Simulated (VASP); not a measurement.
Crystal: MgO.

```
Mg O
1.0
     0.00000    2.12719    2.12719
     2.12719    0.00000    2.12719
     2.12719    2.12719    0.00000
Mg O
1 1
Direct
  0.00000 0.00000 0.00000
  0.50000 0.50000 0.50000
```

Base run:

| Property | Result |
| --- | --- |
| Program | VASP 6.6.1 |
| Functional | r2SCAN |
| Potentials or basis | VASP PAW PBE potentials, release 64 (Mg, O) |
| Cutoff | 660 eV |
| k mesh | 11 × 11 × 11 |
| Occupations | fermi-dirac, width 0.01 eV |
| Spin | no spin polarisation |

Its results: band gap on the k mesh 5.31 eV; pressure -6.9 GPa.

Problem. After a change of settings the same cell gave: band gap on the k mesh 4.37 eV; pressure -12.1 GPa. Which change was it?
A. functional from r2SCAN to PBE; cutoff from 660 eV to 600 eV; occupations from fermi-dirac, width 0.01 eV to gaussian, width 0.01 eV
B. functional from r2SCAN to LDA; potentials or basis from VASP PAW PBE potentials, release 64 (Mg, O) to VASP PAW LDA potentials, release 64 (Mg, O); cutoff from 660 eV to 600 eV
C. functional from r2SCAN to PBE; cutoff from 660 eV to 600 eV

Solution. B.

Caveats: the cell stands under tension; the PAW data sets were made with another functional, which shifts forces and pressure a little (at least some runs).

Wall time of the runs with 2 atoms in the input: LDA single point, 3.3 s on one MPI rank of Intel Xeon 8481C; PBE single point (2 runs), 10 to 11 s each on one MPI rank of Intel Xeon (Emerald Rapids); r2SCAN single point, 31 s on one MPI rank of Intel Xeon 8481C. Each time covers all that its run computed. The hosts were shared with other jobs, which can slow a run.
